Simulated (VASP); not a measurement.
# Ga14GeN16 (a cell with a defect) in VASP: further runs

Ga14GeN16 (a cell with a defect) is run at these levels: PBE; tasks: single point.

All numbers are computed with VASP 6.6.1; they aren't measurements. Logs are shortened: lines on timing, memory, paths and dates and some standing lists are left out, and cuts for length are marked.

## Step 1: The cell of the first run

The cell holds a defect, 31 atoms: a = 6.437 Å, b = 6.437 Å, c = 10.486 Å, α = 90.00°, β = 90.00°, γ = 120.00°.

## Step 2: Single point, PBE

INCAR

```
SYSTEM = Ga14GeN16
PREC = Accurate
ENCUT = 520
EDIFF = 1E-6
ISMEAR = -1
SIGMA = 0.01
LREAL = Auto
LASPH = .True.
NELM = 120
ALGO = Normal
ISIF = 2
LWAVE = .False.
LCHARG = .False.
GGA = PE
NELECT = 278.0
NBANDS = 159
GGA_COMPAT = .False.
```

KPOINTS

```
Automatic mesh
0
Gamma
  1 1 1
  0 0 0
```

POSCAR

```
Ga14GeN16
1.0
    6.4367497300      0.0000000000      0.0000000000
   -3.2183748600      5.5743887800      0.0000000000
    0.0000000000      0.0000000000     10.4862402800
Ge Ga N
1 14 16
Direct
    0.6380348599      0.3203849015      0.4079214176
    0.1537161719      0.3272041244      0.4981032153
    0.3204477745      0.1603542622      0.7320203233
    0.1632421909      0.3288452012      1.0013764438
    0.3295468552      0.6618693359      0.2426403489
    0.1614868597      0.8271710464      0.4989720682
    0.3235874168      0.6596929538      0.7500759843
    0.1710522462      0.8372329567      1.0067586397
    0.8461562023      0.1694167804      0.2330054371
    0.8240917838      0.1555162430      0.7519440514
    0.6510049559      0.3248070903      0.9475180555
    0.8635117354      0.6900171753      0.2370629447
    0.6550195367      0.8259994381      0.4952717906
    0.8309949668      0.6701697975      0.7530207957
    0.6631888872      0.8269794559      1.0017820229
    0.3593067892      0.1809077264      0.5074838892
    0.1570156072      0.3498098315      0.1759600153
    0.3061834325      0.1529408934      0.9273315068
    0.1448206605      0.3293408609      0.6842432377
    0.3194021309      0.6549997038      0.4335928682
    0.1823341160      0.8350345094      0.1840979177
    0.3363290187      0.6659444015      0.9320562698
    0.1519821905      0.8167921506      0.6846819077
    0.8154817803      0.1527159360      0.4262479097
    0.6783956774      0.3462835256      0.2367092431
    0.8276471313      0.1526563779      0.9397375739
    0.6594485879      0.3308348364      0.7574983777
    0.8304776397      0.6742796652      0.4287799898
    0.6718293058      0.8321402010      0.1845273376
    0.8371243396      0.6736132244      0.9421519759
    0.6594996641      0.8269351461      0.6808009171
```

Potentials or basis: VASP PAW PBE potentials, release 64 (Ge_d, Ga_d, N).

Launch:

```sh
$ cat potpaw_PBE.64/Ge_d/POTCAR potpaw_PBE.64/Ga_d/POTCAR potpaw_PBE.64/N/POTCAR > POTCAR
$ mpirun -np 1 vasp_gam > vasp.out
```

OUTCAR:

```text
SYSTEM = Ga14GeN16
   PREC = Accurate
   ENCUT = 520
   EDIFF = 1E-6
   ISMEAR = -1
   LREAL = Auto
   LASPH = .True.
   NELM = 120
   ISIF = 2
   GGA = PE
   NELECT = 278.0

 ion  position               nearest neighbor table
   1  0.638  0.320  0.408-  25 1.81  16 1.87  24 1.93  28 1.99   9 2.72  12 2.74
   2  0.154  0.327  0.498-  20 1.95  19 1.95  16 1.97  24 2.03
   3  0.320  0.160  0.732-  27 1.91  23 1.98  19 1.99  18 2.05  11 2.92
   4  0.163  0.329  0.001-  17 1.84  18 1.94  26 1.98  22 2.02
   5  0.330  0.662  0.243-  17 1.88  21 1.89  29 2.00  20 2.00
   6  0.161  0.827  0.499-  23 1.95  20 1.96  16 1.98  28 1.99
   7  0.324  0.660  0.750-  22 1.91  23 1.96  19 1.97  31 2.01
   8  0.171  0.837  0.007-  21 1.86  18 1.95  30 1.98  22 2.03
   9  0.846  0.169  0.233-  17 1.84  25 1.92  29 1.95  24 2.03   1 2.72
  10  0.824  0.156  0.752-  27 1.90  19 1.93  26 1.97  31 1.98  11 2.80
  11  0.651  0.325  0.948-  18 1.93  26 1.95  30 1.95  27 1.99  10 2.80  14 2.81   3 2.92
  12  0.864  0.690  0.237-  21 1.86  25 1.92  29 1.95  28 2.02   1 2.74
  13  0.655  0.826  0.495-  31 1.95  28 1.95  24 1.96  20 1.98
  14  0.831  0.670  0.753-  27 1.89  23 1.93  31 1.98  30 1.98  11 2.81
  15  0.663  0.827  0.002-  29 1.92  26 1.93  30 1.93  22 1.96
  16  0.359  0.181  0.507-   1 1.87   2 1.97   6 1.98
  17  0.157  0.350  0.176-   4 1.84   9 1.84   5 1.88
  18  0.306  0.153  0.927-  11 1.93   4 1.94   8 1.95   3 2.05
  19  0.145  0.329  0.684-  10 1.93   2 1.95   7 1.97   3 1.99
  20  0.319  0.655  0.434-   2 1.95   6 1.96  13 1.98   5 2.00
  21  0.182  0.835  0.184-   8 1.86  12 1.86   5 1.89
  22  0.336  0.666  0.932-   7 1.91  15 1.96   4 2.02   8 2.03
  23  0.152  0.817  0.685-  14 1.93   6 1.95   7 1.96   3 1.98
  24  0.815  0.153  0.426-   1 1.93  13 1.96   2 2.03   9 2.03
  25  0.678  0.346  0.237-   1 1.81  12 1.92   9 1.92
  26  0.828  0.153  0.940-  15 1.93  11 1.95  10 1.97   4 1.98
  27  0.659  0.331  0.757-  14 1.89  10 1.90   3 1.91  11 1.99
  28  0.830  0.674  0.429-  13 1.95   1 1.99   6 1.99  12 2.02
  29  0.672  0.832  0.185-  15 1.92  12 1.95   9 1.95   5 2.00
  30  0.837  0.674  0.942-  15 1.93  11 1.95   8 1.98  14 1.98
  31  0.659  0.827  0.681-  13 1.95  10 1.98  14 1.98   7 2.01

  LATTYP: Found a hexagonal cell.
 ALAT       =     6.4367497300
 C/A-ratio  =     1.6291203977

  Lattice vectors:

 A1 = (   6.4367497300,   0.0000000000,   0.0000000000)
 A2 = (  -3.2183748600,   5.5743887800,   0.0000000000)
 A3 = (   0.0000000000,   0.0000000000,  10.4862402800)

Analysis of symmetry for initial positions (statically):
=====================================================================
 Subroutine PRICEL returns:
 Original cell was already a primitive cell.

 Routine SETGRP: Setting up the symmetry group for a
 hexagonal supercell.

 Subroutine GETGRP returns: Found  1 space group operations
 (whereof  1 operations were pure point group operations)
 out of a pool of 24 trial point group operations.

The static configuration has the point symmetry C_1 .

Analysis of symmetry for dynamics (positions and initial velocities):
=====================================================================
 Subroutine PRICEL returns:
 Original cell was already a primitive cell.

 Routine SETGRP: Setting up the symmetry group for a
 hexagonal supercell.

 Subroutine GETGRP returns: Found  1 space group operations
 (whereof  1 operations were pure point group operations)
 out of a pool of 24 trial point group operations.

The dynamic configuration has the point symmetry C_1 .

 Subroutine INISYM returns: Found  1 space group operations
 (whereof  1 operations are pure point group operations),
 and found     1 'primitive' translations

----------------------------------------------------------------------------------------

                                     Primitive cell

  volume of cell :     376.2562

  direct lattice vectors                    reciprocal lattice vectors
     6.436749730  0.000000000  0.000000000     0.155357912  0.089695932  0.000000000
[... 44 lines left out ...]
   TEBEG  =    0.0;   TEEND  =   0.0 temperature during run
   PSTRESS=    0.0 pullay stress
   NELECT =     278.0000    total number of electrons
   NUPDOWN=      -1.0000    fix difference up-down
   EMIN   =  10.00;   EMAX   =-10.00  energy-range for DOS
   EFERMI =   0.00;   METHOD = LEGACY
   ISMEAR =    -1;   SIGMA  =   0.01  broadening in eV -4-tet -1-fermi 0-gaus
   EFERMI_NEDOS =   21; number of points for ismear=-14 and -15
   IALGO  =     38    algorithm
   IMIX   =      4    mixing-type and parameters
     AMIX     =   0.40;   BMIX     =  1.00
     AMIX_MAG =   1.60;   BMIX_MAG =  1.00
  volume/ion in A,a.u.               =      12.14        81.91
  Fermi-wavevector in a.u.,A,eV,Ry     =   1.480001  2.796795 29.802222  2.190402
  Thomas-Fermi vector in A             =   2.594089
   LORBIT       =      0    0 simple, 1 ext, 2 COOP (PROOUT), +10 PAW based schemes
   GGA     = PE    functional components
   LHFCALC =     F    Hartree Fock is set to
   AEXX    =    0.0000 exact exchange contribution
   IVDW    =     0    specifies the selected vdW correction
   LEPSILON=     F    determine dielectric tensor
   LRPA    =     F    only Hartree local field effects (RPA)
 non-spin polarized calculation
  energy-cutoff  :      520.00
  volume of cell :      376.26
 maximum number of plane-waves:      5057
 NGX is ok and might be reduce to    48
   NGX = 23   NGY = 23   NGZ = 39

 number of electron     278.0000013 magnetization

 Free energy of the ion-electron system (eV)
  ---------------------------------------------------
  ext. energy  EPLUGINS =         0.00000000
  ---------------------------------------------------
  free energy    TOTEN  =      -163.89862615 eV

  energy without entropy =     -163.89862238  energy(sigma->0) =     -163.89862426

 E-fermi :   6.3044     XC(G=0): -11.2334

 val. band max:        6.1861768284   @ k =   0.0000   0.0000   0.0000
 cond. band min:       6.4225979351   @ k =   0.0000   0.0000   0.0000
 fundamental gap:      0.2364211066
 Fermi energy:         6.3043873666

 k-point     1 :       0.0000    0.0000    0.0000
  band No.  band energies     occupation
      1     -19.4826      2.00000
      2     -19.4700      2.00000
      3     -19.4365      2.00000
      4     -19.4108      2.00000
      5     -19.3448      2.00000
      6     -11.3886      2.00000
[... 143 lines left out ...]
    150       9.7074      0.00000
    151       9.7684      0.00000
 [bands above 151 left out]

------------------------ aborting loop because EDIFF is reached ----------------------------------------

  FORCE on cell =-STRESS in cart. coord.  units (eV):
  Direction    XX          YY          ZZ          XY          YZ          ZX
  --------------------------------------------------------------------------------------
  -------------------------------------------------------------------------------------
  Total       35.1714973     37.5333384     27.8134231     -2.3256699     -1.6321496     -2.6811563
  in kB      149.7675608    159.8247720    118.4353485     -9.9031867     -6.9500330    -11.4169221
  external PRESSURE =     142.6758938 kB  Pullay stress =       0.0000000 kB

 VOLUME and BASIS-vectors are now :
 -----------------------------------------------------------------------------
  energy-cutoff  :      520.00
  volume of cell :      376.26
      direct lattice vectors                 reciprocal lattice vectors
     6.436749730  0.000000000  0.000000000     0.155357912  0.089695932  0.000000000
    -3.218374860  5.574388780  0.000000000     0.000000000  0.179391865  0.000000000
     0.000000000  0.000000000 10.486240280     0.000000000  0.000000000  0.095363064

 POSITION                                       TOTAL-FORCE (eV/Angst)
 -----------------------------------------------------------------------------------
      3.07575      1.78595      4.27756         0.229529      0.365170      0.438153
     -0.06363      1.82396      5.22323         0.021714      0.042451     -0.020752
      1.54656      0.89388      7.67614         0.038251      0.024546     -0.138910
     -0.00760      1.83311      0.01443         0.007050     -0.023604      0.033136
     -0.00893      3.68952      2.54439        -0.095141     -0.022937     -0.066419
     -1.62270      4.61097      5.23234         0.025409      0.009681     -0.040861
[... 23 lines left out ...]
      3.22042      3.75498      9.87963        -0.065477     -0.029756     -0.040697
      1.58365      4.60966      7.13904        -0.005108      0.002995     -0.001800
 -----------------------------------------------------------------------------------
    total drift:                                0.000102     -0.005094      0.003941

  FREE ENERGIE OF THE ION-ELECTRON SYSTEM (eV)
  ---------------------------------------------------
  free  energy   TOTEN  =      -163.8986261492 eV

  energy  without entropy=     -163.8986223808  energy(sigma->0) =     -163.89862426
```

It took 3 min on 1 thread of Intel Xeon (Emerald Rapids), shared host; peak memory 0.42 GiB.

What came out:

```
Free energy   : -163.8986 eV
Largest force : 0.615 eV/Å
```

Forces on the atoms (eV/Å):
```
Ge   0.230  0.365  0.438
Ga   0.022  0.042 -0.021
Ga   0.038  0.025 -0.139
Ga   0.007 -0.024  0.033
Ga  -0.095 -0.023 -0.066
Ga   0.025  0.010 -0.041
Ga  -0.017 -0.001  0.011
Ga  -0.052 -0.015 -0.040
Ga  -0.021  0.034  0.019
Ga   0.007  0.040 -0.050
Ga  -0.023 -0.028 -0.039
Ga  -0.052 -0.056 -0.070
Ga   0.012  0.004  0.014
Ga   0.004 -0.035 -0.054
Ga  -0.028  0.009 -0.001
N    0.054 -0.001  0.098
N   -0.030 -0.037 -0.012
N   -0.005 -0.012 -0.072
N    0.003  0.028 -0.004
N    0.021  0.058 -0.048
N   -0.123 -0.130 -0.118
N   -0.016 -0.001 -0.011
N   -0.013 -0.026 -0.016
N    0.208  0.079  0.158
N   -0.039 -0.064  0.309
N   -0.012 -0.003 -0.033
N    0.047  0.011 -0.280
N   -0.026 -0.241  0.062
N   -0.053  0.018  0.016
N   -0.065 -0.030 -0.041
N   -0.005  0.003 -0.002
```

Caveat: the k points lie up to 1.13 Å⁻¹ apart, too coarse for converged energies, forces and pressures; the cell carries a net charge on a neutralising background, which shifts energy and pressure; the cell is charged against a uniform background, so pressure and absolute levels hang on convention.

## Step 3: Single point, PBE

INCAR

```
PREC     = Accurate       # precision mode
ENCUT    = 520            # plane-wave cutoff, eV
EDIFF    = 1E-6           # SCF threshold, eV
ISMEAR   = -1             # smearing method
SIGMA    = 0.01           # smearing width, eV
LREAL    = Auto         
LASPH    = True           # aspherical terms in the spheres
NELM     = 120            # most SCF steps
ALGO     = Normal         # electronic algorithm
ISIF     = 2              # what is computed and relaxed
LWAVE    = False          # write WAVECAR
LCHARG   = False          # write CHGCAR
GGA      = PE             # functional
NBANDS   = 159            # bands
GGA_COMPAT= False
```

KPOINTS

```
Automatic mesh
0
Gamma
  1 1 1
```

POSCAR

```
Ga14GeN16
1.0
    6.4367497300      0.0000000000      0.0000000000
   -3.2183748600      5.5743887800      0.0000000000
    0.0000000000      0.0000000000     10.4862402800
Ge Ga N
1 14 16
Direct
    0.3531312539      0.1753395823      0.2573656456
    0.1722207358      0.3117053849      0.4969338734
    0.3293099120      0.1634292182      0.7521677731
    0.1672163901      0.3268435468      1.0022641785
    0.3293897588      0.6634691526      0.2503285191
    0.1722140872      0.8580594553      0.4969326337
    0.3147200516      0.6561352543      0.7503036160
    0.1672166555      0.8379246917      1.0022645600
    0.8323377631      0.1524787799      0.2427801511
    0.8334713352      0.1604012629      0.7524851414
    0.6707840414      0.3341686548      0.9658045905
    0.8323373794      0.6774075417      0.2427832028
    0.6141059530      0.8058431475      0.5119665253
    0.8334710076      0.6706224032      0.7524826620
    0.6580075667      0.8277799024      0.9966729467
    0.3785537693      0.1880439347      0.4336156600
    0.1799014411      0.3271659140      0.1898846438
    0.3247537244      0.1611516590      0.9411198615
    0.1601239484      0.3230788291      0.6811551909
    0.2909408538      0.6442417531      0.4372683514
    0.1798986725      0.8502837149      0.1898841669
    0.3196844579      0.6586171408      0.9350214889
    0.1601251399      0.8345958963      0.6811549048
    0.8734835273      0.0580043863      0.4157237374
    0.6763474501      0.3369465378      0.1946835992
    0.8407993368      0.1562232263      0.9428303888
    0.6692391755      0.3333965522      0.7626124127
    0.8734750103      0.8130053677      0.4157278380
    0.6479335853      0.8227386322      0.1783400866
    0.8408010180      0.6821302120      0.9428277186
    0.6509786106      0.8242683066      0.6904953355
```

Potentials or basis: VASP PAW PBE potentials, release 64 (Ge_d, Ga_d, N).

Launch:

```sh
$ cat potpaw_PBE.64/Ge_d/POTCAR potpaw_PBE.64/Ga_d/POTCAR potpaw_PBE.64/N/POTCAR > POTCAR
$ mpirun -np 1 vasp_gam > vasp.out
```

Run time: 4.6 min. Hardware: 1 thread of Intel Xeon 8481C, shared host; peak memory 0.42 GiB.

The run converged. Its results:

```yaml
Free_energy: -176.4647 eV
Pressure: 3.3 GPa
Largest_force: 0.041 eV/Å
Band_gap_on_the_k_mesh: 1.58 eV
```

Forces on the atoms (eV/Å):
```
Ge   0.010  0.005  0.024
Ga   0.003 -0.003  0.006
Ga   0.020  0.010  0.000
Ga  -0.002 -0.016 -0.006
Ga   0.013  0.009 -0.007
Ga   0.000  0.003  0.006
Ga   0.003  0.000  0.014
Ga  -0.016  0.009 -0.007
Ga  -0.004 -0.014  0.002
Ga  -0.021  0.017 -0.006
Ga  -0.002 -0.001  0.011
Ga  -0.014  0.002  0.001
Ga  -0.002  0.000  0.023
Ga   0.001 -0.026 -0.006
Ga   0.019  0.010  0.006
N    0.000  0.001 -0.041
N    0.017 -0.003  0.002
N   -0.012 -0.007  0.020
N   -0.002 -0.002 -0.008
N   -0.007 -0.004  0.000
N    0.007  0.016  0.002
N    0.001  0.000  0.000
N   -0.003 -0.002 -0.008
N   -0.014  0.028  0.001
N   -0.014 -0.008 -0.002
N    0.009 -0.007  0.017
N    0.004  0.003 -0.040
N    0.017 -0.026  0.001
N   -0.008 -0.004 -0.007
N   -0.002  0.011  0.018
N    0.001  0.001 -0.016
```

Stress tensor (GPa, compression positive):
```
 5.29  0.97 -1.48
 0.97  4.16 -0.85
-1.48 -0.85  0.48
```

Levels at points of the mesh, in eV from the valence-band top:
```csv
k point,band 134,band 135,band 136,band 137,band 138,band 139,band 140,band 141,band 142,band 143
"(0.00, 0.00, 0.00)",-0.44,-0.24,-0.19,-0.05,0.00,1.58,3.11,3.68,3.71,3.82
```

Caveat: the k points lie up to 1.13 Å⁻¹ apart, too coarse for converged energies, forces and pressures.

## Step 4: Single point, PBE

INCAR

```
SYSTEM = Ga14GeN16
ALGO = Normal
EDIFF = 1E-6
ENCUT = 520
GGA = PE
GGA_COMPAT = .False.
ISIF = 2
ISMEAR = -1
LASPH = .True.
LCHARG = .False.
LREAL = Auto
LWAVE = .False.
NBANDS = 159
NELECT = 278.0
NELM = 120
PREC = Accurate
SIGMA = 0.01
```

KPOINTS

```
k-points
0
Gamma
  1 1 1
  0 0 0
```

POSCAR

```
Ga14GeN16
1.0
    6.4367497300      0.0000000000      0.0000000000
   -3.2183748600      5.5743887800      0.0000000000
    0.0000000000      0.0000000000     10.4862402800
Ge Ga N
1 14 16
Direct
    0.6659322823      0.3324638939      0.4561389852
    0.1685217159      0.3376558533      0.5031353335
    0.3456763263      0.1725762300      0.7176881131
    0.1668973715      0.3319065234      1.0024071278
    0.3164912957      0.6576602646      0.2408695522
    0.1679773294      0.8302034865      0.5031366685
    0.3328336889      0.6662086457      0.7564552965
    0.1661040952      0.8341599740      1.0010820580
    0.8377819896      0.1679064803      0.2481214363
    0.8369634118      0.1708542474      0.7462229351
    0.6572240564      0.3287260850      0.9709228215
    0.8352591301      0.6680079462      0.2480187303
    0.6624440827      0.8311607214      0.5040110525
    0.8363201392      0.6659356113      0.7458965073
    0.6635070781      0.8321156243      1.0022642739
    0.3477453933      0.1735087089      0.5146474671
    0.1456958042      0.3375313553      0.1780659178
    0.3298681633      0.1645988531      0.9229003667
    0.1660500869      0.3425383617      0.6914126328
    0.3292083270      0.6646384288      0.4315810890
    0.1394566801      0.7978150028      0.1756599077
    0.3365957078      0.6680099195      0.9389383361
    0.1655819200      0.8229045696      0.6915186765
    0.8391228285      0.1578727345      0.4434790617
    0.6629376557      0.3305223358      0.2748928999
    0.8275775767      0.1626969406      0.9342535302
    0.6908136196      0.3452635035      0.6803213363
    0.8383325658      0.6801755582      0.4433780722
    0.6638452376      0.8324684881      0.1857963339
    0.8263376966      0.6649731740      0.9334951077
    0.6635040073      0.8320361537      0.6892421695
```

Launch:

```sh
$ cat potpaw_PBE.64/Ge_d/POTCAR potpaw_PBE.64/Ga_d/POTCAR potpaw_PBE.64/N/POTCAR > POTCAR
$ mpirun -np 1 vasp_gam > vasp.out
```

Run time: 5.1 min. Hardware: 1 thread of Intel Xeon 8481C, shared host; peak memory 0.43 GiB.

The run converged. Its results:

```yaml
Free_energy: -163.3007 eV
Largest_force: 0.049 eV/Å
```

Forces on the atoms (eV/Å):
```
Ge  -0.036 -0.019 -0.023
Ga   0.011 -0.017 -0.012
Ga   0.020  0.012  0.006
Ga   0.002 -0.013  0.028
Ga  -0.004 -0.013  0.003
Ga  -0.011  0.018 -0.012
Ga  -0.005 -0.002  0.012
Ga  -0.007 -0.006  0.028
Ga   0.014  0.012 -0.018
Ga  -0.021  0.019  0.000
Ga   0.006  0.004 -0.012
Ga   0.023  0.000 -0.019
Ga   0.015  0.006 -0.003
Ga   0.006 -0.026 -0.002
Ga   0.005  0.003  0.001
N    0.023  0.012 -0.041
N   -0.027  0.005 -0.017
N   -0.019 -0.006 -0.005
N   -0.016 -0.002  0.014
N   -0.003 -0.003  0.009
N   -0.005  0.007  0.000
N    0.005  0.003 -0.016
N   -0.006 -0.010  0.013
N   -0.006 -0.005  0.013
N    0.001  0.007  0.030
N    0.010 -0.011 -0.005
N    0.015  0.007  0.015
N   -0.003  0.003  0.013
N    0.006 -0.001  0.003
N   -0.001  0.014  0.000
N    0.005  0.003  0.001
```

Levels at points of the mesh, in eV from the Fermi level:
| k point | band 135 | band 136 | band 137 | band 138 | band 139 | band 140 | band 141 | band 142 | band 143 | band 144 |
| --- | --- | --- | --- | --- | --- | --- | --- | --- | --- | --- |
| (0.00, 0.00, 0.00) | -1.60 | -1.59 | -1.45 | -0.65 | -0.04 | 0.04 | 1.50 | 2.19 | 2.31 | 2.55 |

Caveat: the k points lie up to 1.13 Å⁻¹ apart, too coarse for converged energies, forces and pressures; the cell carries a net charge on a neutralising background, which shifts energy and pressure; the cell is charged against a uniform background, so pressure and absolute levels hang on convention.
